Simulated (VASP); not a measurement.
SiC3, 8 atoms in the cell. Symmetry: R-3m, No. 166, trigonal system. Conventional cell: a = 5.632 Å, b = 5.632 Å, c = 9.984 Å, α = 90.00°, β = 90.00°, γ = 120.00°. Within 2.5 Å of Si (site symmetry 3m) lie 3 C at 1.88 Å and 1 Si at 2.46 Å. Within 1.9 Å of C (site symmetry m) lie 2 C at 1.42 Å and 1 Si at 1.88 Å. 

| Quantity | Value |
| --- | --- |
| Program | VASP 6.6.1 |
| Task | single point |
| Functional | PBE |
| Potentials or basis | VASP PAW PBE potentials, release 64 (Si, C) |
| Cutoff | 520 eV |
| k mesh | 6 × 6 × 6 |
| Occupations | gaussian, width 0.02 eV |
| Spin | no spin polarisation |
| Dipole correction | no |
| Further INCAR settings | ALGO = Normal; EDIFF = 1e-06; NBANDS = 26 |

Potentials or basis: VASP PAW PBE potentials, release 64 (Si, C).

Run with:

```bash
$ cat potpaw_PBE.64/Si/POTCAR potpaw_PBE.64/C/POTCAR > POTCAR
$ mpirun -np 1 vasp_std > vasp.out
```

Hardware: 1 thread of Intel(R) Xeon(R) 6975P-C (Granite Rapids) (shared host).

Problem. How long does it take, and how much memory?

Solution. Run time: 77 s on 1 thread of Intel(R) Xeon(R) 6975P-C (Granite Rapids), with other jobs on the host, peak memory 0.22 GiB. Counts: scf iterations 14, k points 32.
